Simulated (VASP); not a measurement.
# CsRe2 (I4_1/amd) in VASP: single point with PBE

Aim: the single point of CsRe2 with PBE.

Program: VASP 6.6.1. These are calculated values, not measurements. Logs are shortened: lines on timing, memory, paths and dates and some standing lists are left out, and cuts for length are marked.

### Step 1. The cell of the first run

It takes space group I4_1/amd (No. 141, tetragonal). Conventional cell: a = 5.128 Å, b = 5.128 Å, c = 12.282 Å, α = 90.00°, β = 90.00°, γ = 90.00°. Within 4.2 Å of Cs (site symmetry -4m2) lie 12 Re at 3.22 to 3.80 Å and 4 Cs at 4.00 Å. Within 3.0 Å of Re (site symmetry 2mm) lie 3 Re at 2.26 to 2.69 Å.

### Step 2. Single point, PBE

INCAR

```
SYSTEM = CsRe2
PREC     = Accurate       ! precision mode
ENCUT    = 560            ! plane-wave cutoff, eV
EDIFF    = 1E-6           ! SCF threshold, eV
ISMEAR   = 0              ! smearing method
SIGMA    = 0.1            ! smearing width, eV
LREAL    = .FALSE.        ! projectors in reciprocal space
LASPH    = .TRUE.         ! aspherical terms in the spheres
NELM     = 120            ! most SCF steps
ALGO     = Normal         ! electronic algorithm
ISIF     = 2              ! what is computed and relaxed
LWAVE    = .FALSE.        ! write WAVECAR
LCHARG   = .FALSE.        ! write CHGCAR
GGA      = PE             ! functional
NBANDS   = 48             ! bands
GGA_COMPAT= .FALSE.
```

KPOINTS

```
Automatic mesh
0
G
  10 10 10
  0 0 0
```

POSCAR

```
CsRe2
1.0
   -2.5641962410      2.5641962410      6.1409113310
    2.5641962410     -2.5641962410      6.1409113310
    2.5641962410      2.5641962410     -6.1409113310
Cs Re
2 4
Direct
    0.0000000000      0.0000000000      0.0000000000
    0.7500000000      0.2500000000      0.5000000000
    0.4081727937      0.4081727937      0.0000000000
    0.1581727937      0.6581727937      0.5000000000
    0.3418272063      0.8418272063      0.5000000000
    0.5918272063      0.5918272063      0.0000000000
```

Potentials or basis: VASP PAW PBE potentials, release 64 (Cs_sv, Re_sv_GW).

Command:

```console
> cat potpaw_PBE.64/Cs_sv/POTCAR potpaw_PBE.64/Re_sv_GW/POTCAR > POTCAR
> mpirun -np 1 vasp_std > vasp.out
```

OUTCAR:

```text
SYSTEM = CsRe2
   PREC = Accurate
   ENCUT = 560
   EDIFF = 1E-6
   ISMEAR = 0
   LREAL = .FALSE.
   LASPH = .TRUE.
   NELM = 120
   ISIF = 2
   GGA = PE

 ion  position               nearest neighbor table
   1  0.000  0.000  0.000-   4 3.22   5 3.22   4 3.22   5 3.22
   2  0.750  0.250  0.500-   3 3.22   6 3.22   3 3.22   6 3.22
   3  0.408  0.408  0.000-   6 2.26   5 2.69   5 2.69   2 3.22   2 3.22
   4  0.158  0.658  0.500-   5 2.26   6 2.69   6 2.69   1 3.22   1 3.22
   5  0.342  0.842  0.500-   4 2.26   3 2.69   3 2.69   1 3.22   1 3.22
   6  0.592  0.592  0.000-   3 2.26   4 2.69   4 2.69   2 3.22   2 3.22

  LATTYP: Found a body centered tetragonal cell.
 ALAT       =     5.1283924820
 C/A-ratio  =     2.3948679250

  Lattice vectors:

 A1 = (  -2.5641962410,   2.5641962410,   6.1409113310)
 A2 = (   2.5641962410,  -2.5641962410,   6.1409113310)
 A3 = (   2.5641962410,   2.5641962410,  -6.1409113310)

Analysis of symmetry for initial positions (statically):
=====================================================================
 Subroutine PRICEL returns:
 Original cell was already a primitive cell.

 Routine SETGRP: Setting up the symmetry group for a
 body centered tetragonal supercell.

 Subroutine GETGRP returns: Found 16 space group operations
 (whereof  8 operations were pure point group operations)
 out of a pool of 16 trial point group operations.

The static configuration has the point symmetry D_2d.
 The point group associated with its full space group is D_4h.

Analysis of symmetry for dynamics (positions and initial velocities):
=====================================================================
 Subroutine PRICEL returns:
 Original cell was already a primitive cell.

 Routine SETGRP: Setting up the symmetry group for a
 body centered tetragonal supercell.

 Subroutine GETGRP returns: Found 16 space group operations
 (whereof  8 operations were pure point group operations)
 out of a pool of 16 trial point group operations.

The dynamic configuration has the point symmetry D_2d.
 The point group associated with its full space group is D_4h.

 Subroutine INISYM returns: Found 16 space group operations
 (whereof  8 operations are pure point group operations),
 and found     1 'primitive' translations

----------------------------------------------------------------------------------------
[... 101 lines left out ...]
   EDIFF  = 0.1E-05   stopping-criterion for ELM
   LREAL  =      F    real-space projection
   EDIFFG = 0.1E-04   stopping-criterion for IOM
   NSW    =      0    number of steps for IOM
   IBRION =     -1    ionic relax: 0-MD 1-quasi-New 2-CG
   NFREE  =      0    steps in history (QN), initial steepest desc. (CG)
   ISIF   =      2    stress and relaxation
   ISYM   =      2    0-nonsym 1-usesym 2-fastsym
   POTIM  = 0.5000    time-step for ionic-motion
   TEBEG  =    0.0;   TEEND  =   0.0 temperature during run
   PSTRESS=    0.0 pullay stress
   NELECT =      78.0000    total number of electrons
   NUPDOWN=      -1.0000    fix difference up-down
   EMIN   =  10.00;   EMAX   =-10.00  energy-range for DOS
   EFERMI =   0.00;   METHOD = LEGACY
   ISMEAR =     0;   SIGMA  =   0.10  broadening in eV -4-tet -1-fermi 0-gaus
   EFERMI_NEDOS =   21; number of points for ismear=-14 and -15
   IALGO  =     38    algorithm
   IMIX   =      4    mixing-type and parameters
     AMIX     =   0.40;   BMIX     =  1.00
     AMIX_MAG =   1.60;   BMIX_MAG =  1.00
  volume/ion in A,a.u.               =      26.92       181.65
  Fermi-wavevector in a.u.,A,eV,Ry     =   1.284423  2.427207 22.446093  1.649741
  Thomas-Fermi vector in A             =   2.416617
   LORBIT       =      0    0 simple, 1 ext, 2 COOP (PROOUT), +10 PAW based schemes
   GGA     = PE    functional components
   LHFCALC =     F    Hartree Fock is set to
   AEXX    =    0.0000 exact exchange contribution
   IVDW    =     0    specifies the selected vdW correction
   LEPSILON=     F    determine dielectric tensor
   LRPA    =     F    only Hartree local field effects (RPA)
 non-spin polarized calculation
 Gauss-broadening in eV      SIGMA  =   0.10
  energy-cutoff  :      560.00
  volume of cell :      161.51
 maximum number of plane-waves:      4882
   NGX = 27   NGY = 27   NGZ = 27

 number of electron      78.0000000 magnetization

 Free energy of the ion-electron system (eV)
  ---------------------------------------------------
  ext. energy  EPLUGINS =         0.00000000
  ---------------------------------------------------
  free energy    TOTEN  =       -46.62539565 eV

  energy without entropy =      -46.58431011  energy(sigma->0) =      -46.60485288

 E-fermi :   5.5514     XC(G=0): -10.5317

 val. band max:        5.5450705800   @ k =  -0.4000   0.4000   0.1000
 cond. band min:       5.5549266214   @ k =  -0.4000   0.5000   0.2000
 fundamental gap:      0.0098560414
 Fermi energy:         5.5514409282

 k-point     1 :       0.0000    0.0000    0.0000
  band No.  band energies     occupation
      1     -74.1930      2.00000
      2     -74.1425      2.00000
      3     -73.9942      2.00000
      4     -73.9430      2.00000
      5     -36.9904      2.00000
      6     -36.9855      2.00000
[... 1213 lines left out ...]
     47       8.4791      0.00000
     48       8.8610      0.00000

 [... further k-points ...]

------------------------ aborting loop because EDIFF is reached ----------------------------------------

  FORCE on cell =-STRESS in cart. coord.  units (eV):
  Direction    XX          YY          ZZ          XY          YZ          ZX
  --------------------------------------------------------------------------------------
  -------------------------------------------------------------------------------------
  Total       -0.2730391     -0.2730391     -0.0981240      0.0000000      0.0000000      0.0000000
  in kB       -2.7085705     -2.7085705     -0.9733978      0.0000000      0.0000000      0.0000000
  external PRESSURE =      -2.1301796 kB  Pullay stress =       0.0000000 kB

 VOLUME and BASIS-vectors are now :
 -----------------------------------------------------------------------------
  energy-cutoff  :      560.00
  volume of cell :      161.51
      direct lattice vectors                 reciprocal lattice vectors
    -2.564196241  2.564196241  6.140911331     0.000000000  0.194992876  0.081421140
     2.564196241 -2.564196241  6.140911331     0.194992876  0.000000000  0.081421140
     2.564196241  2.564196241 -6.140911331     0.194992876  0.194992876  0.000000000

 POSITION                                       TOTAL-FORCE (eV/Angst)
 -----------------------------------------------------------------------------------
      0.00000      0.00000      0.00000        -0.000000     -0.000000      0.000000
     -0.00000      2.56420      3.07046        -0.000000     -0.000000      0.000000
      0.00000      0.00000      5.01311        -0.000000     -0.000000     -0.007205
      2.56420      0.00000      1.94265         0.000000      0.000000     -0.007205
      2.56420     -0.00000      4.19826         0.000000      0.000000      0.007205
      0.00000      0.00000      7.26872         0.000000      0.000000      0.007205
 -----------------------------------------------------------------------------------
    total drift:                               -0.000000     -0.000000      0.000000

  FREE ENERGIE OF THE ION-ELECTRON SYSTEM (eV)
  ---------------------------------------------------
  free  energy   TOTEN  =       -46.6253956479 eV

  energy  without entropy=      -46.5843101065  energy(sigma->0) =      -46.60485288
```

stdout:

```text
POSCAR found type information on POSCAR CsRe
 POSCAR found :  2 types and       6 ions
 scaLAPACK will be used
 LDA part: xc-table for (Slater+PW92), standard interpolation
 POSCAR, INCAR and KPOINTS ok, starting setup
 FFT: planning ... GRIDC
 FFT: planning ... GRID_SOFT
 FFT: planning ... GRID
 WAVECAR not read
 entering main loop
```

Run time: 15 min. Hardware: 1 thread of AMD EPYC 9R45 (Zen 5), shared host; peak memory 0.89 GiB.

Results:

- Free energy: -46.6254 eV
- Pressure: -0.2 GPa
- Largest force: 0.007 eV/Å
- Band gap on the k mesh: zero (bands 39 and 40 overlap by 1.20 eV)

Forces in eV/Å, atoms in the order of the input:
```
Cs   0.000  0.000  0.000
Cs   0.000  0.000  0.000
Re   0.000  0.000 -0.007
Re   0.000  0.000 -0.007
Re   0.000  0.000  0.007
Re   0.000  0.000  0.007
```

Caveat: spin-orbit coupling is left out, which moves the levels of the heavy elements.
